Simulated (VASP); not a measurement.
# SiO2 (P-1) in VASP: single point with LDA

Aim: the single point of SiO2 with LDA.

Everything below comes from runs of VASP 6.6.1. Logs are shortened: lines on timing, memory, paths and dates and some standing lists are left out, and cuts for length are marked.

## 1. The cell of the first run

The typed cell holds 12 atoms: a = 6.819 Å, b = 6.819 Å, c = 6.774 Å, α = 100.76°, β = 95.24°, γ = 135.04°.

## 2. Single point, LDA (shear of c along a, cell held: +6.0 %, then relaxed in part)

INCAR reads:

```
SYSTEM = SiO2
ALGO = Normal ; EDIFF = 1E-6
ENCUT = 520 ; GGA = CA
ISIF = 2 ; ISMEAR = 0
LASPH = .True. ; LCHARG = .True.
LELF = .True. ; LREAL = .False.
LVHAR = .True. ; LWAVE = .False.
NBANDS = 44 ; NELM = 100
PREC = Accurate ; SIGMA = 0.02
```

KPOINTS reads:

```
k-points
0
Gamma
  6 6 6
  0 0 0
```

POSCAR reads:

```
SiO2
1.0
   -4.4553296906      4.4553296906      2.6073622167
    4.4553296906     -4.4553296906      2.6073622167
    4.2083236483      4.7023357330     -2.4628085547
Si O
4 8
Direct
    0.1724006395      0.1876783426      0.3538783727
    0.8303491378      0.1841309923      0.0152733144
    0.1696508622      0.8158690077     -0.0152733144
    0.8275993605      0.8123216574      0.6461216273
    0.5000000000      0.5000000000      0.5000000000
    0.0000000000      0.5000000000      0.0000000000
    0.5000000000      0.0000000000      0.0000000000
    0.0000000000      0.0000000000      0.5000000000
    0.0018033815      0.2386192059      0.2366616897
    0.8182409815     -0.0032775575      0.8215396736
    0.1817590185      0.0032775575      0.1784603264
   -0.0018033815      0.7613807941      0.7633383103
```

Potentials or basis: VASP PAW LDA potentials, release 64 (Si, O).

Command:

```sh
$ cat potpaw_LDA.64/Si/POTCAR potpaw_LDA.64/O/POTCAR > POTCAR
$ mpirun -np 1 vasp_std > vasp.out
```

OUTCAR:

```text
SYSTEM = SiO2
   EDIFF = 1E-6
   ENCUT = 520
   GGA = CA
   ISIF = 2
   ISMEAR = 0
   LASPH = .True.
   LREAL = .False.
   NELM = 100
   PREC = Accurate

 ion  position               nearest neighbor table
   1  0.172  0.188  0.354-   8 1.60  11 1.60   5 1.61   9 1.62   2 3.10
   2  0.830  0.184  0.015-  10 1.60   6 1.60   7 1.60   9 1.62   1 3.10
   3  0.170  0.816  0.985-  11 1.60   6 1.60   7 1.60  12 1.62   4 3.10
   4  0.828  0.812  0.646-   8 1.60  10 1.60   5 1.61  12 1.62   3 3.10
   5  0.500  0.500  0.500-   1 1.61   4 1.61
   6  0.000  0.500  0.000-   2 1.60   3 1.60
   7  0.500  0.000  0.000-   2 1.60   3 1.60
   8  0.000  0.000  0.500-   1 1.60   4 1.60
   9  0.002  0.239  0.237-   1 1.62   2 1.62
  10  0.818  0.997  0.822-   4 1.60   2 1.60
  11  0.182  0.003  0.178-   1 1.60   3 1.60
  12  0.998  0.761  0.763-   4 1.62   3 1.62

  LATTYP: Found a triclinic cell.
 ALAT       =     5.2147244334
 B/A-ratio  =     3.4526275067
 C/A-ratio  =     1.3201851877
 COS(alpha) =     0.0050884412
 COS(beta)  =     0.3997320169
 COS(gamma) =     0.8608747125

  Lattice vectors:

 A1 = (   0.0000000000,   0.0000000000,   5.2147244334)
 A2 = (   0.2470060423,  -9.1576654236,  15.4996196382)
 A3 = (   4.2083236483,   4.7023357330,   2.7519158787)

Analysis of symmetry for initial positions (statically):
=====================================================================
 Subroutine PRICEL returns:
 Original cell was already a primitive cell.

 Routine SETGRP: Setting up the symmetry group for a
 triclinic supercell.

 Subroutine GETGRP returns: Found  2 space group operations
 (whereof  2 operations were pure point group operations)
 out of a pool of  2 trial point group operations.

The static configuration has the point symmetry S_2 .

Analysis of symmetry for dynamics (positions and initial velocities):
=====================================================================
 Subroutine PRICEL returns:
 Original cell was already a primitive cell.

 Routine SETGRP: Setting up the symmetry group for a
 triclinic supercell.

 Subroutine GETGRP returns: Found  2 space group operations
 (whereof  2 operations were pure point group operations)
 out of a pool of  2 trial point group operations.

The dynamic configuration has the point symmetry S_2 .

 Subroutine INISYM returns: Found  2 space group operations
 (whereof  2 operations are pure point group operations),
 and found     1 'primitive' translations

----------------------------------------------------------------------------------------

                                     Primitive cell

  volume of cell :     207.0242

  direct lattice vectors                    reciprocal lattice vectors
    -4.455329691  4.455329691  2.607362217    -0.006221826  0.106003314  0.191764687
     4.455329691 -4.455329691  2.607362217     0.112225140 -0.000000000  0.191764687
     4.208323648  4.702335733 -2.462808555     0.112225140  0.112225140  0.000000000

  length of vectors
     6.818963487  6.818963487  6.774022088     0.219201070  0.222189508  0.158710316

  position of ions in fractional coordinates (direct lattice)
     0.172400639  0.187678343  0.353878373
     0.830349138  0.184130992  0.015273314
     0.169650862  0.815869008  0.984726686
     0.827599361  0.812321657  0.646121627
     0.500000000  0.500000000  0.500000000
     1.000000000  0.500000000  0.000000000
     0.500000000  0.000000000  0.000000000
     0.000000000  1.000000000  0.500000000
     0.001803381  0.238619206  0.236661690
     0.818240981  0.996722443  0.821539674
     0.181759019  0.003277557  0.178460326
     0.998196619  0.761380794  0.763338310

  ion indices of the primitive-cell ions
   primitive index   ion index
                 1           1
                 2           2
                 3           3
                 4           4
                 5           5
                 6           6
                 7           7
                 8           8
                 9           9
                10          10
                11          11
                12          12

----------------------------------------------------------------------------------------

 KPOINTS: k-points

Automatic generation of k-mesh.
 Grid dimensions read from file:
 generate k-points for:    6    6    6

 Generating k-lattice:

  Cartesian coordinates                     Fractional coordinates (reciprocal lattice)
    -0.001036971  0.017667219  0.031960781     0.166666667  0.000000000  0.000000000
     0.018704190 -0.000000000  0.031960781     0.000000000  0.166666667  0.000000000
     0.018704190  0.018704190  0.000000000     0.000000000  0.000000000  0.166666667

  Length of vectors
     0.036533512  0.037031585  0.026451719

  Shift w.r.t. Gamma in fractional coordinates (k-lattice)
     0.000000000  0.000000000  0.000000000

 Subroutine IBZKPT returns following result:
 ===========================================

 Found    112 irreducible k-points:

 Following reciprocal coordinates:
            Coordinates               Weight
  0.000000  0.000000  0.000000      1.000000
  0.166667  0.000000  0.000000      2.000000
  0.333333  0.000000 -0.000000      2.000000
  0.500000  0.000000  0.000000      1.000000
  0.000000  0.166667  0.000000      2.000000
  0.166667  0.166667  0.000000      2.000000
[... 16 lines left out ...]
  0.333333  0.000000  0.166667      2.000000
  0.500000  0.000000  0.166667      2.000000
 [... further k-points ...]
   k-points           NKPTS =    112   k-points in BZ     NKDIM =    112   number of bands    NBANDS=     44
   number of dos      NEDOS =    301   number of ions     NIONS =     12
   total plane-waves  NPLWV = 145800
   dimension x,y,z NGX =    54 NGY =   54 NGZ =   50
   dimension x,y,z NGXF=   108 NGYF=  108 NGZF=  100
   ions per type =               4   8
   NGX,Y,Z   is equivalent  to a cutoff of  13.17, 13.17, 12.27 a.u.
   NGXF,Y,Z  is equivalent  to a cutoff of  26.33, 26.33, 24.54 a.u.
 SYSTEM =  SiO2
   PREC   = accura    normal or accurate (medium, high low for compatibility)
   ISTART =      0    job   : 0-new  1-cont  2-samecut
   ICHARG =      2    charge: 1-file 2-atom 10-const
   ISPIN  =      1    spin polarized calculation?
   LNONCOLLINEAR =      F non collinear calculations
   LSORBIT =      F    spin-orbit coupling
   LASPH  =      T    aspherical Exc in radial PAW
   ENCUT  =  520.0 eV  38.22 Ry    6.18 a.u.  12.68 12.68 12.60*2*pi/ulx,y,z
   NELM   =    100;   NELMIN=  2; NELMDL= -5     # of ELM steps
   EDIFF  = 0.1E-05   stopping-criterion for ELM
   LREAL  =      F    real-space projection
   EDIFFG = 0.1E-04   stopping-criterion for IOM
   NSW    =      0    number of steps for IOM
   IBRION =     -1    ionic relax: 0-MD 1-quasi-New 2-CG
   NFREE  =      0    steps in history (QN), initial steepest desc. (CG)
   ISIF   =      2    stress and relaxation
   ISYM   =      2    0-nonsym 1-usesym 2-fastsym
   POTIM  = 0.5000    time-step for ionic-motion
   TEBEG  =    0.0;   TEEND  =   0.0 temperature during run
   PSTRESS=    0.0 pullay stress
   NELECT =      64.0000    total number of electrons
   NUPDOWN=      -1.0000    fix difference up-down
   EMIN   =  10.00;   EMAX   =-10.00  energy-range for DOS
   EFERMI =   0.00;   METHOD = LEGACY
   ISMEAR =     0;   SIGMA  =   0.02  broadening in eV -4-tet -1-fermi 0-gaus
   EFERMI_NEDOS =   21; number of points for ismear=-14 and -15
   IALGO  =     38    algorithm
   IMIX   =      4    mixing-type and parameters
     AMIX     =   0.40;   BMIX     =  1.00
     AMIX_MAG =   1.60;   BMIX_MAG =  1.00
  volume/ion in A,a.u.               =      17.25       116.42
  Fermi-wavevector in a.u.,A,eV,Ry     =   1.106949  2.091831 16.671724  1.225337
  Thomas-Fermi vector in A             =   2.243457
   LORBIT       =      0    0 simple, 1 ext, 2 COOP (PROOUT), +10 PAW based schemes
   GGA     = CA    functional components
   LHFCALC =     F    Hartree Fock is set to
   AEXX    =    0.0000 exact exchange contribution
   IVDW    =     0    specifies the selected vdW correction
   LEPSILON=     F    determine dielectric tensor
   LRPA    =     F    only Hartree local field effects (RPA)
 non-spin polarized calculation
 Gauss-broadening in eV      SIGMA  =   0.02
  energy-cutoff  :      520.00
  volume of cell :      207.02
 maximum number of plane-waves:      5596
 NGX is ok and might be reduce to    54
   NGX = 25   NGY = 25   NGZ = 25

 number of electron      64.0000011 magnetization

 Free energy of the ion-electron system (eV)
  ---------------------------------------------------
  ext. energy  EPLUGINS =         0.00000000
  ---------------------------------------------------
  free energy    TOTEN  =      -103.58642120 eV

  energy without entropy =     -103.58642120  energy(sigma->0) =     -103.58642120

 E-fermi :  -1.0949     XC(G=0):  -7.8598

 val. band max:       -1.2511211481   @ k =   0.5000   0.5000   0.5000
 cond. band min:       4.0517621541   @ k =   0.0000   0.0000   0.0000
 fundamental gap:      5.3028833022
 Fermi energy:        -1.0949115490

 k-point     1 :       0.0000    0.0000    0.0000
  band No.  band energies     occupation
      1     -20.4904      2.00000
      2     -19.5972      2.00000
      3     -19.0366      2.00000
      4     -19.0263      2.00000
      5     -18.4482      2.00000
      6     -18.3910      2.00000
[... 36 lines left out ...]
     43       9.8132      0.00000
     44       9.8357      0.00000

 k-point     2 :       0.1667    0.0000    0.0000
  band No.  band energies     occupation
      1     -20.4225      2.00000
      2     -19.5874      2.00000
      3     -19.1390      2.00000
      4     -19.0362      2.00000
      5     -18.4379      2.00000
      6     -18.3923      2.00000
[... 1026 lines left out ...]
 k-point    24 :       0.5000    0.0000    0.1667
  band No.  band energies     occupation
      1     -20.0914      2.00000
      2     -19.5866      2.00000
      3     -19.5539      2.00000
      4     -19.0547      2.00000
      5     -18.4337      2.00000
      6     -18.4096      2.00000
[... 36 lines left out ...]
     43       9.4305      0.00000
     44       9.7902      0.00000

 [... further k-points ...]

------------------------ aborting loop because EDIFF is reached ----------------------------------------

  FORCE on cell =-STRESS in cart. coord.  units (eV):
  Direction    XX          YY          ZZ          XY          YZ          ZX
  --------------------------------------------------------------------------------------
  -------------------------------------------------------------------------------------
  Total       -0.2114521     -3.2442893     -1.5000559     -0.0097342     -1.0583412     -0.9234250
  in kB       -1.6364458    -25.1078255    -11.6090576     -0.0753339     -8.1905909     -7.1464630
  external PRESSURE =     -12.7844430 kB  Pullay stress =       0.0000000 kB

 VOLUME and BASIS-vectors are now :
 -----------------------------------------------------------------------------
  energy-cutoff  :      520.00
  volume of cell :      207.02
      direct lattice vectors                 reciprocal lattice vectors
    -4.455329691  4.455329691  2.607362217    -0.006221826  0.106003314  0.191764687
     4.455329691 -4.455329691  2.607362217     0.112225140 -0.000000000  0.191764687
     4.208323648  4.702335733 -2.462808555     0.112225140  0.112225140  0.000000000

 POSITION                                       TOTAL-FORCE (eV/Angst)
 -----------------------------------------------------------------------------------
      1.55730      1.59599      0.06732         0.020245      0.019512      0.004462
     -2.81484      2.95094      2.60750         0.021347     -0.017733     -0.000174
      7.02316      1.75140      0.14441        -0.021347      0.017733      0.000174
      2.65102      3.10635      2.68459        -0.020245     -0.019512     -0.004462
      2.10416      2.35117      1.37596        -0.000000      0.000000      0.000000
      2.22766     -2.22766      1.30368        -0.000000      0.000000      0.000000
     -2.22766      2.22766      1.30368        -0.000000      0.000000      0.000000
      2.10416      2.35117     -1.23140        -0.000000     -0.000000      0.000000
      2.05104      0.05777      0.04402         0.016255      0.000248      0.000633
      4.25250      3.06796      2.70897        -0.000668      0.005332     -0.000523
     -0.04417      1.63437      0.04294         0.000668     -0.005332      0.000523
      2.15728      4.64457      2.70790        -0.016255     -0.000248     -0.000633
 -----------------------------------------------------------------------------------
    total drift:                               -0.000000     -0.000000      0.000000

  FREE ENERGIE OF THE ION-ELECTRON SYSTEM (eV)
  ---------------------------------------------------
  free  energy   TOTEN  =      -103.5864211953 eV

  energy  without entropy=     -103.5864211953  energy(sigma->0) =     -103.58642120
```

It took 14 min on 1 thread of Intel Xeon Platinum 8488C (Sapphire Rapids), shared host; peak memory 0.77 GiB.

Results:

```yaml
Free_energy: -103.5864 eV
Pressure: -1.3 GPa
Largest_force: 0.028 eV/Å
Band_gap_on_the_k_mesh: 5.30 eV (least direct gap 5.32 eV)
```

Forces on the atoms (eV/Å):
```
Si   0.020  0.020  0.004
Si   0.021 -0.018  0.000
Si  -0.021  0.018  0.000
Si  -0.020 -0.020 -0.004
O    0.000  0.000  0.000
O    0.000  0.000  0.000
O    0.000  0.000  0.000
O    0.000  0.000  0.000
O    0.016  0.000  0.001
O   -0.001  0.005 -0.001
O    0.001 -0.005  0.001
O   -0.016  0.000 -0.001
```

Caveat: the cell differs from its parent crystal (shear of c along a, cell held: +6.0 %, then relaxed in part).
